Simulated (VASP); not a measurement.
A run of VASP 6.6.1 is set up as follows.

File INCAR:

```
SYSTEM = MoS2
PREC = Accurate
ENCUT = 520
EDIFF = 1E-6
ISMEAR = 0
SIGMA = 0.05
LREAL = .False.
LASPH = .True.
NELM = 100
ALGO = Fast
ISIF = 2
LWAVE = .False.
LCHARG = .False.
GGA = PE
IVDW = 12
NBANDS = 35
```

File KPOINTS:

```
Automatic mesh
0
Gamma
  12 12 4
  0 0 0
```

POSCAR

```
MoS2
1.0
    3.2438000000      0.0000000000      0.0000000000
   -1.6219000000      2.8092132048      0.0000000000
    0.0000000000      0.0000000000     11.2249000000
Mo S
2 4
Direct
    0.6666666667      0.3333333333      0.2501439769
    0.3333333333      0.6666666667      0.7498560231
    0.3333333333      0.6666666667      0.3795985159
    0.6666666667      0.3333333333      0.8793132861
    0.3333333333      0.6666666667      0.1206867139
    0.6666666667      0.3333333333      0.6204014841
```

Potentials or basis: VASP PAW PBE potentials, release 64 (Mo_sv, S).

Command:

```sh
$ cat potpaw_PBE.64/Mo_sv/POTCAR potpaw_PBE.64/S/POTCAR > POTCAR
$ mpirun -np 1 vasp_std > vasp.out
```

**Question.** Predict the largest force.

**Answer.** 1.474 eV/Å.

**Question.** Predict the pressure.

**Answer.** 3.9 GPa.

**Question.** Estimate the dispersion energy per atom.

**Answer.** -0.445 eV.

Forces in eV/Å, atoms in the order of the input:
```
Mo   0.000  0.000 -0.002
Mo   0.000  0.000  0.002
S    0.000  0.000  1.468
S    0.000  0.000  1.474
S    0.000  0.000 -1.474
S    0.000  0.000 -1.468
```

Caveat: the stress differs along the axes, from -3 to 17 GPa; forces of over 1 eV/Å act on the atoms, so gaps and moduli don't describe the material at rest.

Run time: the PBE+D3(BJ) single point behind this (6 atoms in its input) took 7.5 min of wall time on one MPI rank of virtual AMD Turin. The host was shared with other jobs, which can slow a run.
